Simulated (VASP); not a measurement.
# Co (I4_1/amd) in VASP: single point with PBE

Aim: the single point of Co with PBE.

Everything below comes from runs of VASP 6.6.1. Logs are shortened: lines on timing, memory, paths and dates and some standing lists are left out, and cuts for length are marked.

**1. The cell of the first run**

The structure is tetragonal, space group I4_1/amd (No. 141). The conventional cell has a = 4.438 Å, b = 4.438 Å, c = 6.447 Å, α = 90.00°, β = 90.00°, γ = 90.00°. Co (site symmetry -4m2) has 16 Co at 2.61 to 2.74 Å within 3.4 Å. Co (site symmetry 2/m) has 12 Co at 2.22 to 2.66 Å within 2.9 Å.

**2. Single point, PBE, collinear spin, ferromagnetic start (10.58 Å³/atom)**

INCAR reads:

```
PREC     = Accurate       # precision mode
ENCUT    = 520            # plane-wave cutoff, eV
EDIFF    = 1E-7           # SCF threshold, eV
ISMEAR   = 0              # smearing method
SIGMA    = 0.15           # smearing width, eV
LREAL    = F              # projectors in reciprocal space
LASPH    = T              # aspherical terms in the spheres
NELM     = 150            # most SCF steps
ALGO     = Normal         # electronic algorithm
ISIF     = 2              # what is computed and relaxed
LWAVE    = F              # write WAVECAR
LCHARG   = T              # write CHGCAR
ISPIN    = 2              # spin polarisation
MAGMOM   = 2.05 2.05 1.96 1.96 1.96 1.96 # initial moments
LORBIT   = 11             # projections on sites
LMAXMIX  = 4              # l up to which the mixer works
GGA      = PE             # functional
LVHAR    = T            
NBANDS   = 40             # bands
KPAR     = 4
```

KPOINTS reads:

```
Automatic mesh
0
Gamma
  12 12 12
```

POSCAR reads:

```
Co
1.0
    0.0000000000      3.1383817804      3.2234319267
    3.1383817804      0.0000000000      3.2234319267
    3.1383817804      3.1383817804      0.0000000000
Co
6
Direct
    0.2500000000      0.2500000000      0.2500000000
    0.0000000000      0.0000000000      0.0000000000
    0.6250000000      0.6250000000      0.1250000000
    0.6250000000      0.1250000000      0.6250000000
    0.1250000000      0.6250000000      0.6250000000
    0.6250000000      0.6250000000      0.6250000000
```

Potentials or basis: VASP PAW PBE potentials, release 64 (Co).

Started as:

```
> cat potpaw_PBE.64/Co/POTCAR > POTCAR
> mpirun -np 4 vasp_std > vasp.out
```

OUTCAR:

```text
PREC = Accurate
   ENCUT = 520
   EDIFF = 1E-7
   ISMEAR = 0
   LREAL = F
   LASPH = T
   NELM = 150
   ISIF = 2
   ISPIN = 2
   LORBIT = 11
   GGA = PE

 ion  position               nearest neighbor table
   1  0.250  0.250  0.250-   4 2.61   5 2.61   4 2.61   5 2.61   3 2.61   6 2.61   3 2.61   6 2.61
                             6 2.66   3 2.66   4 2.66   5 2.66   2 2.74   2 2.74   2 2.74   2 2.74
   2  0.000  0.000  0.000-   3 2.61   6 2.61   3 2.61   6 2.61   4 2.61   5 2.61   4 2.61   5 2.61
                             6 2.66   3 2.66   5 2.66   4 2.66   1 2.74   1 2.74   1 2.74   1 2.74
   3  0.625  0.625  0.125-   6 2.22   6 2.22   5 2.25   4 2.25   4 2.25   5 2.25   2 2.61   1 2.61
                             2 2.61   1 2.61   1 2.66   2 2.66
   4  0.625  0.125  0.625-   5 2.22   5 2.22   3 2.25   6 2.25   6 2.25   3 2.25   2 2.61   1 2.61
                             2 2.61   1 2.61   2 2.66   1 2.66
   5  0.125  0.625  0.625-   4 2.22   4 2.22   6 2.25   3 2.25   3 2.25   6 2.25   2 2.61   1 2.61
                             2 2.61   1 2.61   1 2.66   2 2.66
   6  0.625  0.625  0.625-   3 2.22   3 2.22   5 2.25   4 2.25   4 2.25   5 2.25   2 2.61   1 2.61
                             2 2.61   1 2.61   2 2.66   1 2.66

  LATTYP: Found a body centered tetragonal cell.
 ALAT       =     4.4383420777
 C/A-ratio  =     1.4525387499

  Lattice vectors:

 A1 = (  -3.1383817804,   0.0000000000,   3.2234319267)
 A2 = (   3.1383817804,   0.0000000000,   3.2234319267)
 A3 = (   0.0000000000,   3.1383817804,  -3.2234319267)

Analysis of symmetry for initial positions (statically):
=====================================================================
 Subroutine PRICEL returns:
 Original cell was already a primitive cell.

 Routine SETGRP: Setting up the symmetry group for a
 body centered tetragonal supercell.

 Subroutine GETGRP returns: Found 16 space group operations
 (whereof  8 operations were pure point group operations)
 out of a pool of 16 trial point group operations.

The static configuration has the point symmetry D_2d.
 The point group associated with its full space group is D_4h.

Analysis of symmetry for dynamics (positions and initial velocities):
=====================================================================
 Subroutine PRICEL returns:
 Original cell was already a primitive cell.

 Routine SETGRP: Setting up the symmetry group for a
 body centered tetragonal supercell.

 Subroutine GETGRP returns: Found 16 space group operations
 (whereof  8 operations were pure point group operations)
 out of a pool of 16 trial point group operations.

The dynamic configuration has the point symmetry D_2d.
 The point group associated with its full space group is D_4h.

Analysis of structural, dynamic, and magnetic symmetry:
=====================================================================
 Subroutine PRICEL returns:
 Original cell was already a primitive cell.

 Routine SETGRP: Setting up the symmetry group for a
 body centered tetragonal supercell.

 Subroutine GETGRP returns: Found 16 space group operations
 (whereof  8 operations were pure point group operations)
 out of a pool of 16 trial point group operations.

The overall configuration has the point symmetry D_2d.
 The point group associated with its full space group is D_4h.

 Subroutine INISYM returns: Found 16 space group operations
 (whereof  8 operations are pure point group operations),
 and found     1 'primitive' translations

----------------------------------------------------------------------------------------

                                     Primitive cell

  volume of cell :      63.4980

  direct lattice vectors                    reciprocal lattice vectors
     0.000000000  3.138381780  3.223431927    -0.159317774  0.159317774  0.155114180
     3.138381780  0.000000000  3.223431927     0.159317774 -0.159317774  0.155114180
     3.138381780  3.138381780  0.000000000     0.159317774  0.159317774 -0.155114180

  length of vectors
     4.498883593  4.498883593  4.438342078     0.273541067  0.273541067  0.273541067

  position of ions in fractional coordinates (direct lattice)
     0.250000000  0.250000000  0.250000000
     0.000000000  0.000000000  0.000000000
     0.625000000  0.625000000  0.125000000
     0.625000000  0.125000000  0.625000000
     0.125000000  0.625000000  0.625000000
     0.625000000  0.625000000  0.625000000
[... 65 lines left out ...]
   total plane-waves  NPLWV =  46656
   dimension x,y,z NGX =    36 NGY =   36 NGZ =   36
   dimension x,y,z NGXF=    72 NGYF=   72 NGZF=   72
   ions per type =               6
   NGX,Y,Z   is equivalent  to a cutoff of  13.30, 13.30, 13.48 a.u.
   NGXF,Y,Z  is equivalent  to a cutoff of  26.61, 26.61, 26.97 a.u.
 SYSTEM =  unknown system
   PREC   = accura    normal or accurate (medium, high low for compatibility)
   ISTART =      0    job   : 0-new  1-cont  2-samecut
   ICHARG =      2    charge: 1-file 2-atom 10-const
   ISPIN  =      2    spin polarized calculation?
   LNONCOLLINEAR =      F non collinear calculations
   LSORBIT =      F    spin-orbit coupling
   LASPH  =      T    aspherical Exc in radial PAW
   ENCUT  =  520.0 eV  38.22 Ry    6.18 a.u.   8.36  8.36  8.25*2*pi/ulx,y,z
   NELM   =    150;   NELMIN=  2; NELMDL= -5     # of ELM steps
   EDIFF  = 0.1E-06   stopping-criterion for ELM
   LREAL  =      F    real-space projection
   EDIFFG = 0.1E-05   stopping-criterion for IOM
   NSW    =      0    number of steps for IOM
   IBRION =     -1    ionic relax: 0-MD 1-quasi-New 2-CG
   NFREE  =      0    steps in history (QN), initial steepest desc. (CG)
   ISIF   =      2    stress and relaxation
   ISYM   =      2    0-nonsym 1-usesym 2-fastsym
   POTIM  = 0.5000    time-step for ionic-motion
   TEBEG  =    0.0;   TEEND  =   0.0 temperature during run
   PSTRESS=    0.0 pullay stress
   NELECT =      54.0000    total number of electrons
   NUPDOWN=      -1.0000    fix difference up-down
   EMIN   =  10.00;   EMAX   =-10.00  energy-range for DOS
   EFERMI =   0.00;   METHOD = LEGACY
   ISMEAR =     0;   SIGMA  =   0.15  broadening in eV -4-tet -1-fermi 0-gaus
   EFERMI_NEDOS =   21; number of points for ismear=-14 and -15
   IALGO  =     38    algorithm
   IMIX   =      4    mixing-type and parameters
     AMIX     =   0.40;   BMIX     =  1.00
     AMIX_MAG =   1.60;   BMIX_MAG =  1.00
  volume/ion in A,a.u.               =      10.58        71.42
  Fermi-wavevector in a.u.,A,eV,Ry     =   1.551027  2.931016 32.731335  2.405685
  Thomas-Fermi vector in A             =   2.655606
   LORBIT       =     11    0 simple, 1 ext, 2 COOP (PROOUT), +10 PAW based schemes
   GGA     = PE    functional components
   LHFCALC =     F    Hartree Fock is set to
   AEXX    =    0.0000 exact exchange contribution
   IVDW    =     0    specifies the selected vdW correction
   LEPSILON=     F    determine dielectric tensor
   LRPA    =     F    only Hartree local field effects (RPA)
 spin polarized calculation
 Gauss-broadening in eV      SIGMA  =   0.15
  energy-cutoff  :      520.00
  volume of cell :       63.50
 maximum number of plane-waves:      1731
 NGX is ok and might be reduce to    36

 number of electron      53.9999988 magnetization      10.1323361

 number of electron      53.9999988 magnetization       9.8837370

 Free energy of the ion-electron system (eV)
  ---------------------------------------------------
  ext. energy  EPLUGINS =         0.00000000
  ---------------------------------------------------
  free energy    TOTEN  =       -40.77872804 eV

  energy without entropy =      -40.69695751  energy(sigma->0) =      -40.73784278

 E-fermi :  10.9584     XC(G=0): -13.5144

 val. band max:       10.9579697110   @ k =   0.5000   0.0833   0.3333
 cond. band min:      10.9601272941   @ k =  -0.1667   0.4167   0.3333
 fundamental gap:      0.0021575832
 Fermi energy:        10.9583648211

 spin component 1

 k-point     1 :       0.0000    0.0000    0.0000
  band No.  band energies     occupation
      1       1.5205      1.00000
      2       4.2628      1.00000
      3       5.5189      1.00000
      4       5.5341      1.00000
      5       5.5341      1.00000
      6       6.1247      1.00000
[... 997 lines left out ...]
     38      18.7674      0.00000
     39      20.2572      0.00000

 [... further k-points ...]

 spin component 2

 k-point     1 :       0.0000    0.0000    0.0000
  band No.  band energies     occupation
      1       1.5678      1.00000
      2       5.3666      1.00000
      3       6.6700      1.00000
      4       6.7032      1.00000
      5       6.7032      1.00000
      6       7.3223      1.00000
[... 997 lines left out ...]
     38      19.4600      0.00000
     39      20.8707      0.00000

 [... further k-points ...]

 [bands above 39 left out]

------------------------ aborting loop because EDIFF is reached ----------------------------------------

  FORCE on cell =-STRESS in cart. coord.  units (eV):
  Direction    XX          YY          ZZ          XY          YZ          ZX
  --------------------------------------------------------------------------------------
  -------------------------------------------------------------------------------------
  Total        7.7573127      7.7573127      5.9164925      0.0000000      0.0000000     -0.0000000
  in kB      195.7319992    195.7319992    149.2845479      0.0000000      0.0000000     -0.0000000
  external PRESSURE =     180.2495155 kB  Pullay stress =       0.0000000 kB

 VOLUME and BASIS-vectors are now :
 -----------------------------------------------------------------------------
  energy-cutoff  :      520.00
  volume of cell :       63.50
      direct lattice vectors                 reciprocal lattice vectors
     0.000000000  3.138381780  3.223431927    -0.159317774  0.159317774  0.155114180
     3.138381780  0.000000000  3.223431927     0.159317774 -0.159317774  0.155114180
     3.138381780  3.138381780  0.000000000     0.159317774  0.159317774 -0.155114180

 POSITION                                       TOTAL-FORCE (eV/Angst)
 -----------------------------------------------------------------------------------
      1.56919      1.56919      1.61172         0.000000      0.000000      0.000000
      0.00000      0.00000      0.00000        -0.000000     -0.000000     -0.000000
      2.35379      2.35379      4.02929        -0.000000     -0.000000      0.000000
      2.35379      3.92298      2.41757        -0.000000     -0.000000     -0.000000
      3.92298      2.35379      2.41757        -0.000000     -0.000000     -0.000000
      3.92298      3.92298      4.02929        -0.000000     -0.000000     -0.000000
 -----------------------------------------------------------------------------------
    total drift:                                0.000000      0.000000      0.000000

  FREE ENERGIE OF THE ION-ELECTRON SYSTEM (eV)
  ---------------------------------------------------
  free  energy   TOTEN  =       -40.7787280436 eV

  energy  without entropy=      -40.6969575066  energy(sigma->0) =      -40.73784278

 total charge

# of ion       s       p       d       tot
------------------------------------------
    1        0.414   0.447   7.220   8.081
    2        0.414   0.447   7.220   8.081
    3        0.565   0.630   7.359   8.555
    4        0.565   0.630   7.359   8.555
    5        0.565   0.630   7.359   8.555
    6        0.565   0.630   7.359   8.555
--------------------------------------------------
tot          3.090   3.413  43.878  50.381

 magnetization (x)

# of ion       s       p       d       tot
------------------------------------------
    1       -0.008  -0.041   1.770   1.721
    2       -0.008  -0.041   1.770   1.721
    3       -0.011  -0.054   1.687   1.623
    4       -0.011  -0.054   1.687   1.623
    5       -0.011  -0.054   1.687   1.623
    6       -0.011  -0.054   1.687   1.623
--------------------------------------------------
tot         -0.059  -0.297  10.287   9.931
```

It took 6.2 min on 4 MPI ranks of Intel Xeon Platinum 8259CL at 2.50GHz (Skylake/Cascade Lake), shared host; peak memory 0.63 GiB.

Results:

| Item | Value |
| --- | --- |
| Free energy | -40.7787 eV |
| Pressure | 18.0 GPa |
| Net moment | 9.88 μB per cell |
| Site moments | Co +1.72, +1.62 (each value once) μB |
| Valence electrons inside the program's atomic spheres | Co 8.08, 8.55 (each value once) |

Caveat: the cell stands under pressure.
